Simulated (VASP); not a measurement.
Here is a VASP 6.6.1 calculation.

The input INCAR:

```
SYSTEM = MgS
PREC = Accurate
ENCUT = 520
EDIFF = 1E-7
ISMEAR = 0
SIGMA = 0.01
LREAL = .False.
LASPH = .True.
NELM = 120
ALGO = Normal
ISIF = 2
LWAVE = .False.
LCHARG = .False.
GGA = PS
IBRION = 2
NSW = 50
EDIFFG = -0.002
GGA_COMPAT = .False.
NELMIN = 4
```

File KPOINTS:

```
Automatic mesh
0
Gamma
  8 8 8
  0 0 0
```

File POSCAR:

```
MgS
1.0
    0.0129548051      2.5974384208      2.5974384208
    2.5974384208      0.0129548051      2.5974384208
    2.5974384208      2.5974384208      0.0129548051
Mg S
1 1
Direct
    0.0000000000      0.0000000000      0.0000000000
    0.5000000000      0.5000000000      0.5000000000
```

Potentials or basis: VASP PAW PBE potentials, release 64 (Mg, S).

Command:

```bash
$ cat potpaw_PBE.64/Mg/POTCAR potpaw_PBE.64/S/POTCAR > POTCAR
$ mpirun -np 1 vasp_std > vasp.out
```

Question: What does it give for the band gap on the k mesh?

Answer: 2.71 eV (least direct gap 3.67 eV).

Final structure:
```
Mg S
1.0
     0.01295    2.59744    2.59744
     2.59744    0.01295    2.59744
     2.59744    2.59744    0.01295
Mg S
1 1
Cartesian
  0.0000 0.0000 0.0000
  2.6039 2.6039 2.6039
```

Caveat: the cell differs from its parent crystal (equal xy, yz and zx engineering shears of +0.5 %). A k mesh can miss the band edges.

Time and hardware: the PBEsol relaxation behind this (2 atoms in its input) took 12 s of wall time on one MPI rank of Intel Xeon 8481C. The host was shared, so the time is rough.
